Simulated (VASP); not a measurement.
V: relaxation of cell and atoms with r2SCAN

V:

```
CELL_PARAMETERS angstrom
-1.51200 1.51200 1.51200
1.51200 -1.51200 1.51200
1.51200 1.51200 -1.51200
ATOMIC_POSITIONS crystal
V 0.00000 0.00000 0.00000
```

```
Program                : VASP 6.6.1
Task                   : relaxation of cell and atoms
Functional             : r2SCAN
Potentials or basis    : VASP PAW PBE potentials, release 64 (V_sv)
Cutoff                 : 550 eV
k mesh                 : 18 × 18 × 18
Occupations            : fermi-dirac, width 0.05 eV
Spin                   : no spin polarisation
Dipole correction      : no
Further INCAR settings : ALGO = Normal; EDIFF = 1e-07; IBRION = 2; EDIFFG = -0.01; NSW = 80; ISIF = 3
```

```yaml
Relaxed_volume: 13.31 Å³/atom
Relaxed_cell: a = 2.586 Å, b = 2.586 Å, c = 2.586 Å, α = 109.47°, β = 109.47°, γ = 109.47°
Space_group_after_relaxing_to_0.1_Å: Im-3m (No. 229)
Energy_gained_by_relaxing: 11.6 meV/atom
Ionic_steps: 3
Pressure_after_relaxing: -0.1 GPa
Band_gap_on_the_k_mesh: zero (an odd number of electrons rules out a gap without spin polarisation)
```

The path:
| step | energy change (eV) | largest force (eV/Å) | pressure (GPa) | volume (Å³) |
| --- | --- | --- | --- | --- |
| 1 | 0.0000 | 0.0000 | -6.90 | 13.83 |
| 2 | 0.0081 | 0.0000 | 10.33 | 12.67 |
| 3 | -0.0116 | 0.0000 | -0.10 | 13.31 |

Final structure:
```xyz
1
Lattice="-1.4929 1.4929 1.4929 1.4929 -1.4929 1.4929 1.4929 1.4929 -1.4929" Properties=species:S:1:pos:R:3 pbc="T T T"
V     0.0000    0.0000    0.0000
```

Levels at points of the mesh, in eV from the Fermi level:
```tsv
k point	band 3	band 4	band 5	band 6	band 7	band 8	band 9	band 10
(0.00, 0.00, 0.00)	-38.44	-38.44	-7.09	0.48	0.48	0.48	2.70	2.70
(0.50, 0.00, 0.00)	-38.74	-38.44	-3.39	-1.17	1.55	2.67	3.08	4.35
(0.50, 0.50, 0.50)	-39.09	-39.09	-3.17	-3.17	3.94	3.94	3.94	10.75
```

Run time: 6.3 min on 1 thread of Intel Xeon 8481C, on a shared host, peak memory 0.16 GiB.

Caveat: the PAW data sets were made with another functional, which shifts forces and pressure a little.
